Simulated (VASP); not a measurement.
# Au in VASP: single point with LDA

Aim: the single point of Au with LDA.

All numbers are computed with VASP 6.6.1; they aren't measurements. Logs are shortened: lines on timing, memory, paths and dates and some standing lists are left out, and cuts for length are marked.

## (1) The cell of the first run

The cell holds a molecule in a box, 1 atom: a = 15.000 Å, b = 15.500 Å, c = 16.000 Å, α = 90.00°, β = 90.00°, γ = 90.00°.

## (2) Single point, LDA, collinear spin

INCAR

```
SYSTEM = Au
PREC = Accurate
ENCUT = 400
EDIFF = 1E-6
ISMEAR = 0
SIGMA = 0.005
LREAL = .False.
LASPH = .True.
NELM = 200
ALGO = Normal
ISIF = 2
LWAVE = .False.
LCHARG = .False.
ISPIN = 2
MAGMOM = 1
LORBIT = 11
LMAXMIX = 4
ISYM = 0
NBANDS = 16
GGA_COMPAT = .False.
NELMDL = -8
```

KPOINTS

```
Automatic mesh
0
Gamma
  1 1 1
  0 0 0
```

POSCAR

```
Au
1.0
   15.0000000000      0.0000000000      0.0000000000
    0.0000000000     15.5000000000      0.0000000000
    0.0000000000      0.0000000000     16.0000000000
Au
1
Direct
    0.5000000000      0.5000000000      0.5000000000
```

Potentials or basis: VASP PAW LDA potentials, release 64 (Au).

The run is started by

```
$ cat potpaw_LDA.64/Au/POTCAR > POTCAR
$ mpirun -np 1 vasp_gam > vasp.out
```

OUTCAR:

```text
SYSTEM = Au
   PREC = Accurate
   ENCUT = 400
   EDIFF = 1E-6
   ISMEAR = 0
   LREAL = .False.
   LASPH = .True.
   NELM = 200
   ISIF = 2
   ISPIN = 2
   LORBIT = 11
   ISYM = 0
   NELMDL = -8

 ion  position               nearest neighbor table
   1  0.500  0.500  0.500-

IMPORTANT INFORMATION: All symmetrisations will be switched off!
NOSYMM: (Re-)initialisation of all symmetry stuff for point group C_1.

----------------------------------------------------------------------------------------

                                     Primitive cell

  volume of cell :    3720.0000

  direct lattice vectors                    reciprocal lattice vectors
    15.000000000  0.000000000  0.000000000     0.066666667  0.000000000  0.000000000
     0.000000000 15.500000000  0.000000000     0.000000000  0.064516129  0.000000000
     0.000000000  0.000000000 16.000000000     0.000000000  0.000000000  0.062500000

  length of vectors
    15.000000000 15.500000000 16.000000000     0.066666667  0.064516129  0.062500000

  position of ions in fractional coordinates (direct lattice)
     0.500000000  0.500000000  0.500000000

  ion indices of the primitive-cell ions
   primitive index   ion index
                 1           1

----------------------------------------------------------------------------------------

 KPOINTS: Automatic mesh

Automatic generation of k-mesh.
 Grid dimensions read from file:
 generate k-points for:    1    1    1

 Generating k-lattice:

  Cartesian coordinates                     Fractional coordinates (reciprocal lattice)
     0.066666667  0.000000000  0.000000000     1.000000000  0.000000000  0.000000000
     0.000000000  0.064516129  0.000000000     0.000000000  1.000000000  0.000000000
     0.000000000  0.000000000  0.062500000     0.000000000  0.000000000  1.000000000

  Length of vectors
     0.066666667  0.064516129  0.062500000

  Shift w.r.t. Gamma in fractional coordinates (k-lattice)
     0.000000000  0.000000000  0.000000000

 Subroutine IBZKPT returns following result:
 ===========================================

 Found      1 irreducible k-points:

 Following reciprocal coordinates:
            Coordinates               Weight
  0.000000  0.000000  0.000000      1.000000
   k-points           NKPTS =      1   k-points in BZ     NKDIM =      1   number of bands    NBANDS=     16
   number of dos      NEDOS =    301   number of ions     NIONS =      1
   total plane-waves  NPLWV = ******
   dimension x,y,z NGX =    98 NGY =  108 NGZ =  108
   dimension x,y,z NGXF=   196 NGYF=  216 NGZF=  216
   ions per type =               1
   NGX,Y,Z   is equivalent  to a cutoff of  10.86, 11.58, 11.22 a.u.
   NGXF,Y,Z  is equivalent  to a cutoff of  21.72, 23.17, 22.44 a.u.
 SYSTEM =  Au
   PREC   = accura    normal or accurate (medium, high low for compatibility)
   ISTART =      0    job   : 0-new  1-cont  2-samecut
   ICHARG =      2    charge: 1-file 2-atom 10-const
   ISPIN  =      2    spin polarized calculation?
   LNONCOLLINEAR =      F non collinear calculations
   LSORBIT =      F    spin-orbit coupling
   LASPH  =      T    aspherical Exc in radial PAW
   ENCUT  =  400.0 eV  29.40 Ry    5.42 a.u.  24.46 25.28 26.09*2*pi/ulx,y,z
   NELM   =    200;   NELMIN=  2; NELMDL= -8     # of ELM steps
   EDIFF  = 0.1E-05   stopping-criterion for ELM
   LREAL  =      F    real-space projection
   EDIFFG = 0.1E-04   stopping-criterion for IOM
   NSW    =      0    number of steps for IOM
   IBRION =     -1    ionic relax: 0-MD 1-quasi-New 2-CG
   NFREE  =      0    steps in history (QN), initial steepest desc. (CG)
   ISIF   =      2    stress and relaxation
   ISYM   =      0    0-nonsym 1-usesym 2-fastsym
   POTIM  = 0.5000    time-step for ionic-motion
   TEBEG  =    0.0;   TEEND  =   0.0 temperature during run
   PSTRESS=    0.0 pullay stress
   NELECT =      11.0000    total number of electrons
   NUPDOWN=      -1.0000    fix difference up-down
   EMIN   =  10.00;   EMAX   =-10.00  energy-range for DOS
   EFERMI =   0.00;   METHOD = LEGACY
   ISMEAR =     0;   SIGMA  =   0.01  broadening in eV -4-tet -1-fermi 0-gaus
   EFERMI_NEDOS =   21; number of points for ismear=-14 and -15
   IALGO  =     38    algorithm
   IMIX   =      4    mixing-type and parameters
     AMIX     =   0.40;   BMIX     =  1.00
     AMIX_MAG =   1.60;   BMIX_MAG =  1.00
  volume/ion in A,a.u.               =    3720.00     25103.80
  Fermi-wavevector in a.u.,A,eV,Ry     =   0.234977  0.444042  0.751233  0.055214
  Thomas-Fermi vector in A             =   1.033633
   LORBIT       =     11    0 simple, 1 ext, 2 COOP (PROOUT), +10 PAW based schemes
   GGA     = CA    functional components
   LHFCALC =     F    Hartree Fock is set to
   AEXX    =    0.0000 exact exchange contribution
   IVDW    =     0    specifies the selected vdW correction
   LEPSILON=     F    determine dielectric tensor
   LRPA    =     F    only Hartree local field effects (RPA)
 spin polarized calculation
 Gauss-broadening in eV      SIGMA  =   0.01
  energy-cutoff  :      400.00
  volume of cell :     3720.00
 maximum number of plane-waves:     33758
 NGX is ok and might be reduce to    98

 number of electron      10.9999998 magnetization       1.0000000

 Free energy of the ion-electron system (eV)
  ---------------------------------------------------
  ext. energy  EPLUGINS =         0.00000000
  ---------------------------------------------------
  free energy    TOTEN  =        -0.13549050 eV

  energy without entropy =       -0.13549050  energy(sigma->0) =       -0.13549050

 E-fermi :  -6.1877     XC(G=0):  -0.2592

 val. band max:       -6.2168201188   @ k =   0.0000   0.0000   0.0000
 cond. band min:      -5.6782631904   @ k =   0.0000   0.0000   0.0000
 fundamental gap:      0.5385569284
 Fermi energy:        -6.1877071467

 spin component 1

 k-point     1 :       0.0000    0.0000    0.0000
  band No.  band energies     occupation
      1      -7.1648      1.00000
      2      -7.1648      1.00000
      3      -7.1648      1.00000
      4      -7.1648      1.00000
      5      -7.1647      1.00000
      6      -6.2168      1.00000
      7      -0.9753      0.00000
      8      -0.9748      0.00000
      9      -0.9740      0.00000
     10      -0.0388      0.00000
     11       0.5547      0.00000
     12       0.5917      0.00000
     13       0.6414      0.00000
     14       0.6594      0.00000
     15       0.6977      0.00000
     16       0.7397      0.00000
 Fermi energy:        -6.1877071467

 spin component 2

 k-point     1 :       0.0000    0.0000    0.0000
  band No.  band energies     occupation
      1      -6.9279      1.00000
      2      -6.9279      1.00000
      3      -6.9279      1.00000
      4      -6.9279      1.00000
      5      -6.9279      1.00000
      6      -5.6783      0.00000
      7      -0.6053      0.00000
      8      -0.6041      0.00000
      9      -0.6026      0.00000
     10      -0.0222      0.00000
     11       0.5648      0.00000
     12       0.6040      0.00000
     13       0.6649      0.00000
     14       0.6835      0.00000
     15       0.7214      0.00000
     16       0.7626      0.00000

------------------------ aborting loop because EDIFF is reached ----------------------------------------

  FORCE on cell =-STRESS in cart. coord.  units (eV):
  Direction    XX          YY          ZZ          XY          YZ          ZX
  --------------------------------------------------------------------------------------
  -------------------------------------------------------------------------------------
  Total       -0.0149019     -0.0152381     -0.0148830     -0.0000000     -0.0000000      0.0000000
  in kB       -0.0064181     -0.0065630     -0.0064100     -0.0000000     -0.0000000      0.0000000
  external PRESSURE =      -0.0064637 kB  Pullay stress =       0.0000000 kB

 VOLUME and BASIS-vectors are now :
 -----------------------------------------------------------------------------
  energy-cutoff  :      400.00
  volume of cell :     3720.00
      direct lattice vectors                 reciprocal lattice vectors
    15.000000000  0.000000000  0.000000000     0.066666667  0.000000000  0.000000000
     0.000000000 15.500000000  0.000000000     0.000000000  0.064516129  0.000000000
     0.000000000  0.000000000 16.000000000     0.000000000  0.000000000  0.062500000

 POSITION                                       TOTAL-FORCE (eV/Angst)
 -----------------------------------------------------------------------------------
      7.50000      7.75000      8.00000         0.000000     -0.000000     -0.000000
 -----------------------------------------------------------------------------------
    total drift:                                0.000000     -0.000000     -0.000000

  FREE ENERGIE OF THE ION-ELECTRON SYSTEM (eV)
  ---------------------------------------------------
  free  energy   TOTEN  =        -0.1354904963 eV

  energy  without entropy=       -0.1354904963  energy(sigma->0) =       -0.13549050

 total charge

# of ion       s       p       d       tot
------------------------------------------
    1        0.468   0.000   9.026   9.494

 magnetization (x)

# of ion       s       p       d       tot
------------------------------------------
    1        0.468   0.000  -0.018   0.450
```

Run time: 2 min. Hardware: 1 thread of Intel Xeon 8481C, shared host; peak memory 1.3 GiB.

What came out:

| Item | Value |
| --- | --- |
| Free energy | -0.1355 eV |
| Gap between the frontier levels | 0.54 eV |
| Net moment | 1.00 μB per cell |
| Site moments | Au +0.45 μB |
| Valence electrons inside the program's atomic spheres | Au 9.49 |

Levels at points of the mesh, in eV from the valence-band top:
Spin up:
```tsv
k point	band 2	band 3	band 4	band 5	band 6	band 7	band 8	band 9	band 10	band 11
(0.00, 0.00, 0.00)	-0.95	-0.95	-0.95	-0.95	0.00	5.24	5.24	5.24	6.18	6.77
```
Spin down:
```csv
k point,band 2,band 3,band 4,band 5,band 6,band 7,band 8,band 9
"(0.00, 0.00, 0.00)",-0.71,-0.71,-0.71,-0.71,0.54,5.61,5.61,5.61
```

Caveat: spin-orbit coupling is left out, which moves the levels of the heavy elements.
